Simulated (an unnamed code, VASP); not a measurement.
# WS in VASP and in the unnamed code

Contents of POSCAR:

```
WS
1.0
    0.0000000000      2.6398533320      2.6398533320
    2.6398533320      0.0000000000      2.6398533320
    2.6398533320      2.6398533320      0.0000000000
W S
1 1
Direct
    0.0000000000      0.0000000000      0.0000000000
    0.2500000000      0.2500000000      0.2500000000
```

File INCAR.step1:

```
PREC = Accurate ; ENCUT = 520
ISMEAR = 0 ; SIGMA = 0.1
LREAL = False ; LASPH = True
NELM = 150 ; ISPIN = 2
MAGMOM = 2.5 0 ; LMAXMIX = 4
NBANDS = 21 ; GGA = PE
ALGO = Normal ; EDIFF = 1E-4
LWAVE = True ; LCHARG = False
```

File INCAR.step2:

```
PREC = Accurate ; ENCUT = 520
EDIFF = 1E-6 ; ISMEAR = 0
SIGMA = 0.1 ; LREAL = False
LASPH = True ; NELM = 150
ALGO = Normal ; ISIF = 2
LWAVE = False ; LCHARG = True
ISPIN = 2 ; MAGMOM = 2.5 0
LORBIT = 11 ; LMAXMIX = 4
METAGGA = R2SCAN ; LMIXTAU = True
LELF = True ; LVHAR = True
NBANDS = 21 ; ISTART = 1
```

Contents of KPOINTS:

```
Automatic mesh
0
Gamma
  14 14 14
```

Input for the unnamed code:

```yaml
crystal:
  lattice:
    - [0.0, 2.639853332, 2.639853332]
    - [2.639853332, 0.0, 2.639853332]
    - [2.639853332, 2.639853332, 0.0]
  atoms:
    - { symbol: W, position: [0.0, 0.0, 0.0], spin: 2.5 }
    - { symbol: S, position: [0.25, 0.25, 0.25] }
basis:
  ecutwfc: 500
kpoints:
  mp_grid: { grid: [14, 14, 14] }
hamiltonian:
  xc: r2scan
scf:
  occupations: { method: gaussian, width: 0.1 }
  lower_state_search: "off"
output:
  forces: true
  stress: true
  eigenvalues: true
  populations: true
magnetization:
  spin_polarized: true
```

Alike in both runs: task single point; functional r2SCAN; k mesh 14 × 14 × 14; occupations gaussian, width 0.1 eV; collinear spin.

|  | VASP | unnamed code |
| --- | --- | --- |
| version | VASP 6.6.1 | unnamed code |
| potentials or method | VASP PAW PBE potentials, release 64 (W_sv, S) | scalar-relativistic, plane waves, PAW |
| plane-wave cutoff (eV) | 520 | 500 |
| valence electrons in the cell | 20 | 20 |

|  | VASP | unnamed code | unnamed code less VASP |
| --- | --- | --- | --- |
| gap on the k mesh at the Fermi level (eV) | none | none | - |
| pressure (GPa) | 2.6 | 6.1 | +3.49 |
| net moment per atom (μB) | 0.00 | 0.62 | +0.624 |
| size of the moment on the site where the two differ most (μB) | 0.00 | 0.70 | +0.697 |

The net moments are unlike, so the other rows may belong to different states. VASP's potentials were made for PBE, not for r2SCAN. Site moments also hang on the region over which each program counts them. A gap of «none» marks a metal or a gap that the smearing closes. The unnamed code's warnings: stability check not made.

Neither program's run includes spin-orbit coupling.

How long it took:

- unnamed code: 26 s of wall time on 1 thread of an Intel Xeon 6975P-C (Granite Rapids), started by `dft run input.yaml --threads 1 --pin off --max-ram 2560MiB --backend cpu --events-out ev --progress --plain --runs-dir out`.

Each time is that of a single run on a shared host, so it is rough. A time includes anything else that the run computed. The unnamed code was a development build. These times show the scale of the cost.
